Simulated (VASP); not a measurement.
**Pd: single point with PBE**

Crystal: Pd.

```
Pd
1.0
     0.00000    2.82464    2.82464
     2.82464    0.00000    2.82464
     2.82464    2.82464    0.00000
Pd
2
Direct
  0.12500 0.12500 0.12500
  0.87500 0.87500 0.87500
```

This isn't the form of Pd at room conditions, which is fcc.

| Property | Result |
| --- | --- |
| Program | VASP 6.6.1 |
| Task | single point |
| Functional | PBE |
| Potentials or basis | VASP PAW PBE potentials, release 64 (Pd) |
| Cutoff | 520 eV |
| k mesh | 15 × 15 × 15 |
| Occupations | fermi-dirac, width 0.05 eV |
| Spin | collinear spin |
| Starting moments | [0.458, 0.458] μB |
| Dipole correction | no |
| Further INCAR settings | ALGO = Normal; EDIFF = 1e-06; NBANDS = 21 |

```yaml
Pressure: 6.5 GPa
Net_moment: 0.97 μB per cell
Site_moments: Pd +0.47 μB
Valence_electrons_inside_the_program's_atomic_spheres: Pd 9.41
```

Levels at points of the mesh, in eV from the Fermi level:
Spin up:
```
           k point  band 9  band 10  band 11  band 12  band 13  band 14
(0.00, 0.00, 0.00)   -1.69    -0.39    -0.39    12.12    12.12    12.12
```
Spin down:
| k point | band 7 | band 8 | band 9 | band 10 | band 11 | band 12 | band 13 | band 14 |
| --- | --- | --- | --- | --- | --- | --- | --- | --- |
| (0.00, 0.00, 0.00) | -1.34 | -1.34 | -1.34 | -0.03 | -0.03 | 12.21 | 12.21 | 12.21 |

It took 110 s on 1 thread of Intel Xeon 8481C, with other jobs on the host, peak memory 0.3 GiB.

Caveat: the cell stands under pressure.
